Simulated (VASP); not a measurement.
Wanted: the native input for a VASP 6.6.1 run.

| Property | Result |
| --- | --- |
| Task | single point |
| Functional | PBE |
| Potentials or basis | VASP PAW PBE potentials, release 64 (Sm_3, Hf_pv, H), 4f in core |
| Cutoff | 500 eV |
| k mesh | 6 × 6 × 3 |
| Occupations | gaussian, width 0.2 eV |
| Spin | no spin polarisation |
| Dipole correction | no |
| Mended | yes |
| Further INCAR settings | ALGO = Normal; EDIFF = 1e-06; NBANDS = 24 |

The structure of SmHf2H lies in POSCAR:

```
SmHf2H
1.0
    3.1190297246      0.0000000000      0.0000000000
    0.0000000000      3.1190297246      0.0000000000
    0.0000000000      0.0000000000      8.0466252980
Sm Hf H
1 2 1
Direct
    0.0000000000      0.0000000000      0.0000000000
    0.5000000000      0.5000000000      0.6774258099
    0.5000000000      0.5000000000      0.3225741901
    0.0000000000      0.0000000000      0.5000000000
```

The cell was built from a structure type or drawn by symmetry, and may not be a known phase.

One way to write it, as run:

INCAR

```
  PREC = Accurate
  ENCUT = 500
  EDIFF = 1E-6
  ISMEAR = 0
  SIGMA = 0.2
  LREAL = F
  LASPH = T
  NELM = 200
  ALGO = Normal
  ISIF = 2
  LWAVE = F
  LCHARG = T
  GGA = PE
  LELF = T
  LVHAR = T
  NBANDS = 24
  GGA_COMPAT = F
  LMAXMIX = 6
```

KPOINTS

```
Automatic mesh
0
Gamma
  6 6 3
```

Potentials or basis: VASP PAW PBE potentials, release 64 (Sm_3, Hf_pv, H), 4f in core.

The run is started by

```bash
$ cat potpaw_PBE.64/Sm_3/POTCAR potpaw_PBE.64/Hf_pv/POTCAR potpaw_PBE.64/H/POTCAR > POTCAR
$ mpirun -np 1 vasp_std > vasp.out
```

Results of the run:

```yaml
Pressure: -0.4 GPa
Largest_force: 0.057 eV/Å
Band_gap_on_the_k_mesh: zero (bands 16 and 17 overlap by 1.36 eV)
```

Caveat: spin-orbit coupling is left out, which moves the levels of the heavy elements; the 4f electrons are frozen in the core, so they carry no moment and show no levels.

Wall time 38 s on 1 thread of Intel(R) Xeon(R) Platinum 8375C CPU @ 2.90GHz (Ice Lake) (shared host), peak memory 0.2 GiB.
